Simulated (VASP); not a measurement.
# Au in VASP: a series of runs, part 2 of 2

VASP 6.6.1. Earlier steps stand in the parts before.

## 3. Single point, LDA

This run uses another cell than the first one, of 16.02 Å³/atom.

INCAR reads:

```
ALGO     = Normal         # electronic algorithm
EDIFF    = 1E-6           # SCF threshold, eV
ENCUT    = 500            # plane-wave cutoff, eV
GGA      = CA             # functional
GGA_COMPAT= False        
ISIF     = 2              # what is computed and relaxed
ISMEAR   = 0              # smearing method
LASPH    = True           # aspherical terms in the spheres
LCHARG   = True           # write CHGCAR
LELF     = True           # ELF
LREAL    = False          # projectors in reciprocal space
LVHAR    = True         
LWAVE    = False          # write WAVECAR
NBANDS   = 30             # bands
NELM     = 120            # most SCF steps
PREC     = Accurate       # precision mode
SIGMA    = 0.1            # smearing width, eV
```

KPOINTS reads:

```
k-points
0
Gamma
  9 9 14
```

POSCAR reads:

```
Au
1.0
    5.4151998050      0.0003179233      0.0772273463
   -2.7073245728      4.6898595594     -0.0772273463
   -1.3181205911      0.7610172781      2.4985231041
Au
4
Direct
    0.0000000000      0.5000000000      0.0000000000
    0.5000000000      0.5000000000      0.0000000000
    0.0000000000      0.0000000000      0.0000000000
    0.5000000000      0.0000000000      0.0000000000
```

Potentials or basis: VASP PAW LDA potentials, release 64 (Au).

On the command line:

```bash
> cat potpaw_LDA.64/Au/POTCAR > POTCAR
> mpirun -np 1 vasp_std > vasp.out
```

OUTCAR:

```text
EDIFF = 1E-6
   ENCUT = 500
   GGA = CA
   ISIF = 2
   ISMEAR = 0
   LASPH = True
   LREAL = False
   NELM = 120
   PREC = Accurate

 ion  position               nearest neighbor table
   1  0.000  0.500  0.000-   2 2.71   2 2.71   4 2.71   4 2.71   3 2.71   3 2.71   2 2.99   2 2.99
                             3 2.99   3 2.99
   2  0.500  0.500  0.000-   1 2.71   1 2.71   3 2.71   3 2.71   4 2.71   4 2.71   1 2.99   1 2.99
                             4 2.99   4 2.99
   3  0.000  0.000  0.000-   4 2.71   4 2.71   2 2.71   2 2.71   1 2.71   1 2.71   4 2.99   4 2.99
                             1 2.99   1 2.99
   4  0.500  0.000  0.000-   3 2.71   3 2.71   1 2.71   1 2.71   2 2.71   2 2.71   3 2.99   3 2.99
                             2 2.99   2 2.99
[... 9 lines left out ...]
 A1 = (  -1.3892039817,   3.9288422813,  -2.5757504504)
 A2 = (  -4.0970792139,  -0.7613352014,  -2.5757504504)
 A3 = (  -1.3181205911,   0.7610172781,   2.4985231041)

Analysis of symmetry for initial positions (statically):
=====================================================================
 Subroutine PRICEL returns following result:

  LATTYP: Found a base centered monoclinic cell.
 ALAT       =     4.6901774827
 B/A-ratio  =     0.5773502692
 C/A-ratio  =     0.6237743104
 COS(beta)  =    -0.5061122300

  Lattice vectors:

 A1 = (   1.3536622864,  -2.3449297797,   0.0386136731)
 A2 = (   2.7075999025,   0.0001589616,   0.0386136731)
 A3 = (  -1.3181205911,   0.7610172781,   2.4985231041)

   4 primitive cells build up your supercell.

 Routine SETGRP: Setting up the symmetry group for a
 base centered monoclinic supercell.

 Subroutine GETGRP returns: Found  4 space group operations
 (whereof  4 operations were pure point group operations)
 out of a pool of  4 trial point group operations.

The static configuration has the point symmetry C_2h.

Analysis of symmetry for dynamics (positions and initial velocities):
=====================================================================
 Subroutine PRICEL returns following result:

  LATTYP: Found a base centered monoclinic cell.
 ALAT       =     4.6901774827
 B/A-ratio  =     0.5773502692
 C/A-ratio  =     0.6237743104
 COS(beta)  =    -0.5061122300

  Lattice vectors:

 A1 = (   1.3536622864,  -2.3449297797,   0.0386136731)
 A2 = (   2.7075999025,   0.0001589616,   0.0386136731)
 A3 = (  -1.3181205911,   0.7610172781,   2.4985231041)

   4 primitive cells build up your supercell.

 Routine SETGRP: Setting up the symmetry group for a
 base centered monoclinic supercell.

 Subroutine GETGRP returns: Found  4 space group operations
 (whereof  4 operations were pure point group operations)
 out of a pool of  4 trial point group operations.

The dynamic configuration has the point symmetry C_2h.

 Subroutine INISYM returns: Found  4 space group operations
 (whereof  4 operations are pure point group operations),
 and found     4 'primitive' translations

----------------------------------------------------------------------------------------
[... 27 lines left out ...]

 Generating k-lattice:

  Cartesian coordinates                     Fractional coordinates (reciprocal lattice)
     0.020415782  0.011903115  0.007145015     0.111111111  0.000000000  0.000000000
     0.000100509  0.023632143 -0.007145015     0.000000000  0.111111111  0.000000000
    -0.000403669  0.000233058  0.028304372     0.000000000  0.000000000  0.071428571

  Length of vectors
     0.024688854  0.024688854  0.028308209

  Shift w.r.t. Gamma in fractional coordinates (k-lattice)
     0.000000000  0.000000000  0.000000000

 Subroutine IBZKPT returns following result:
 ===========================================

 Found    320 irreducible k-points:

 Following reciprocal coordinates:
            Coordinates               Weight
  0.000000  0.000000  0.000000      1.000000
  0.111111 -0.000000  0.000000      4.000000
  0.222222  0.000000  0.000000      4.000000
  0.333333 -0.000000  0.000000      4.000000
  0.444444  0.000000  0.000000      4.000000
  0.111111  0.111111  0.000000      2.000000
[... 16 lines left out ...]
 -0.333333  0.333333 -0.000000      2.000000
  0.444444  0.444444  0.000000      2.000000
 [... further k-points ...]
   k-points           NKPTS =    320   k-points in BZ     NKDIM =    320   number of bands    NBANDS=     30
   number of dos      NEDOS =    301   number of ions     NIONS =      4
   total plane-waves  NPLWV =  38400
   dimension x,y,z NGX =    40 NGY =   40 NGZ =   24
   dimension x,y,z NGXF=    80 NGYF=   80 NGZF=   48
   ions per type =               4
   NGX,Y,Z   is equivalent  to a cutoff of  12.28, 12.28, 13.64 a.u.
   NGXF,Y,Z  is equivalent  to a cutoff of  24.56, 24.56, 27.28 a.u.
 SYSTEM =  unknown system
   PREC   = accura    normal or accurate (medium, high low for compatibility)
   ISTART =      0    job   : 0-new  1-cont  2-samecut
   ICHARG =      2    charge: 1-file 2-atom 10-const
   ISPIN  =      1    spin polarized calculation?
   LNONCOLLINEAR =      F non collinear calculations
   LSORBIT =      F    spin-orbit coupling
   LASPH  =      T    aspherical Exc in radial PAW
   ENCUT  =  500.0 eV  36.75 Ry    6.06 a.u.   9.87  9.87  5.33*2*pi/ulx,y,z
   NELM   =    120;   NELMIN=  2; NELMDL= -5     # of ELM steps
   EDIFF  = 0.1E-05   stopping-criterion for ELM
   LREAL  =      F    real-space projection
[... 7 lines left out ...]
   TEBEG  =    0.0;   TEEND  =   0.0 temperature during run
   PSTRESS=    0.0 pullay stress
   NELECT =      44.0000    total number of electrons
   NUPDOWN=      -1.0000    fix difference up-down
   EMIN   =  10.00;   EMAX   =-10.00  energy-range for DOS
   EFERMI =   0.00;   METHOD = LEGACY
   ISMEAR =     0;   SIGMA  =   0.10  broadening in eV -4-tet -1-fermi 0-gaus
   EFERMI_NEDOS =   21; number of points for ismear=-14 and -15
   IALGO  =     38    algorithm
   IMIX   =      4    mixing-type and parameters
     AMIX     =   0.40;   BMIX     =  1.00
     AMIX_MAG =   1.60;   BMIX_MAG =  1.00
  volume/ion in A,a.u.               =      16.02       108.13
  Fermi-wavevector in a.u.,A,eV,Ry     =   1.444186  2.729116 28.377319  2.085674
  Thomas-Fermi vector in A             =   2.562510
   LORBIT       =      0    0 simple, 1 ext, 2 COOP (PROOUT), +10 PAW based schemes
   GGA     = CA    functional components
   LHFCALC =     F    Hartree Fock is set to
   AEXX    =    0.0000 exact exchange contribution
   IVDW    =     0    specifies the selected vdW correction
   LEPSILON=     F    determine dielectric tensor
   LRPA    =     F    only Hartree local field effects (RPA)
 non-spin polarized calculation
 Gauss-broadening in eV      SIGMA  =   0.10
  energy-cutoff  :      500.00
  volume of cell :       64.09
 maximum number of plane-waves:      1649
   NGX = 19   NGY = 19   NGZ = 11

 number of electron      43.9999999 magnetization

 Free energy of the ion-electron system (eV)
  ---------------------------------------------------
  ext. energy  EPLUGINS =         0.00000000
  ---------------------------------------------------
  free energy    TOTEN  =       -17.46032337 eV

  energy without entropy =      -17.45715347  energy(sigma->0) =      -17.45873842

 E-fermi :  10.3562     XC(G=0): -13.3250

 val. band max:       10.3470356772   @ k =   0.2222   0.2222   0.5000
 cond. band min:      10.3636744634   @ k =   0.3333   0.4444   0.3571
 fundamental gap:      0.0166387863
 Fermi energy:        10.3561740228

 k-point     1 :       0.0000    0.0000    0.0000
  band No.  band energies     occupation
      1      -0.2506      2.00000
      2       2.3962      2.00000
      3       2.3962      2.00000
      4       2.4605      2.00000
      5       3.0590      2.00000
      6       4.4447      2.00000
[... 781 lines left out ...]
     29      23.7144      0.00000
     30      23.7144      0.00000

 [... further k-points ...]

------------------------ aborting loop because EDIFF is reached ----------------------------------------

  FORCE on cell =-STRESS in cart. coord.  units (eV):
  Direction    XX          YY          ZZ          XY          YZ          ZX
  --------------------------------------------------------------------------------------
  -------------------------------------------------------------------------------------
  Total        7.2458961      7.2467449      0.0890679      0.0007351     -0.0573223      0.0992850
  in kB      181.1320065    181.1532243      2.2265090      0.0183752     -1.4329359      2.4819152
  external PRESSURE =     121.5039133 kB  Pullay stress =       0.0000000 kB

 VOLUME and BASIS-vectors are now :
 -----------------------------------------------------------------------------
  energy-cutoff  :      500.00
  volume of cell :       64.09
      direct lattice vectors                 reciprocal lattice vectors
     5.415199805  0.000317923  0.077227346     0.183742034  0.107128035  0.064305138
    -2.707324573  4.689859559 -0.077227346     0.000904583  0.212689287 -0.064305138
    -1.318120591  0.761017278  2.498523104    -0.005651359  0.003262814  0.396261202

 POSITION                                       TOTAL-FORCE (eV/Angst)
 -----------------------------------------------------------------------------------
     -1.35366      2.34493     -0.03861        -0.000000      0.000000     -0.000000
      1.35394      2.34509      0.00000         0.000000     -0.000000     -0.000000
      0.00000      0.00000      0.00000        -0.000000      0.000000     -0.000000
      2.70760      0.00016      0.03861         0.000000     -0.000000      0.000000
 -----------------------------------------------------------------------------------
    total drift:                               -0.000000      0.000000     -0.000000

  FREE ENERGIE OF THE ION-ELECTRON SYSTEM (eV)
  ---------------------------------------------------
  free  energy   TOTEN  =       -17.4603233721 eV

  energy  without entropy=      -17.4571534733  energy(sigma->0) =      -17.45873842
```

Run time: 13 min. Hardware: 1 thread of Oxide Virtual Turin-like, shared host; peak memory 0.45 GiB.

Results:

- Free energy: -17.4603 eV
- Pressure: 12.2 GPa
- Band gap on the k mesh: zero (bands 22 and 23 overlap by 5.04 eV)

Levels at points of the mesh, in eV from the Fermi level:
```tsv
k point	band 18	band 19	band 20	band 21	band 22	band 23	band 24	band 25	band 26	band 27
(0.00, 0.00, 0.00)	-1.84	-1.46	-1.46	-1.34	-0.94	-0.94	0.63	4.13	4.13	6.17
(0.00, 0.00, 0.50)	-1.72	-1.49	-1.36	-1.36	-0.76	1.02	1.02	1.68	4.39	6.67
```

Caveat: the stress differs along the axes, from 0 to 18 GPa; spin-orbit coupling is left out, which moves the levels of the heavy elements.

The gap in the log of VASP goes by the Fermi energy; the results here count the filled bands.